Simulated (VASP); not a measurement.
MnO2:

```
Mn O
1.0
     2.83741    0.00000    0.00000
    -1.41870    2.45727    0.00000
     0.00000    0.00000    4.57049
Mn O
1 2
Direct
  0.00000 0.00000 0.50000
  0.33333 0.66667 0.70629
  0.66667 0.33333 0.29371
```

Base run:

| Property | Result |
| --- | --- |
| Program | VASP 6.6.1 |
| Functional | PBEsol |
| Potentials or basis | VASP PAW PBE potentials, release 64 (Mn_sv, O) |
| Cutoff | 700 eV |
| k mesh | 11 × 11 × 6 |
| Occupations | fermi-dirac, width 0.05 eV |
| Spin | collinear spin, ferromagnetic start |
| Starting moments | [4.0, 0.0, 0.0] μB |

Its results: band gap on the k mesh 0.64 eV (least direct gap 0.69 eV); pressure 1.7 GPa; net moment 3.00 μB per cell; site moments Mn +2.71; O +0.05 μB; largest force 0.120 eV/Å.

Question: The run is repeated on the same cell with these changes: functional from PBEsol to LDA; potentials or basis from VASP PAW PBE potentials, release 64 (Mn_sv, O) to VASP PAW LDA potentials, release 64 (Mn_sv, O). What comes out?

Answer: Band gap on the k mesh 0.25 eV (least direct gap 0.28 eV); pressure -4.9 GPa; net moment 3.00 μB per cell; site moments Mn +2.66; O +0.07 μB; largest force 0.240 eV/Å.

Caveats: a cell with one magnetic atom can't hold antiferromagnetic order, which such compounds often take; the PAW data sets were made with another functional, which shifts forces and pressure a little (at least some runs); the cell stands under tension (at least some runs).

A k mesh can miss the band edges.

Wall time of the runs with 3 atoms in the input: LDA single point, 2.4 min on one MPI rank of Intel Xeon Platinum 8259CL (Skylake/Cascade Lake); PBEsol single point, 4 min on one MPI rank of AMD EPYC 7R43 (Zen 3). Launch command: `mpirun -np 1 vasp_std > vasp.out`. Each time covers all that its run computed. The hosts were shared, so the times are rough.
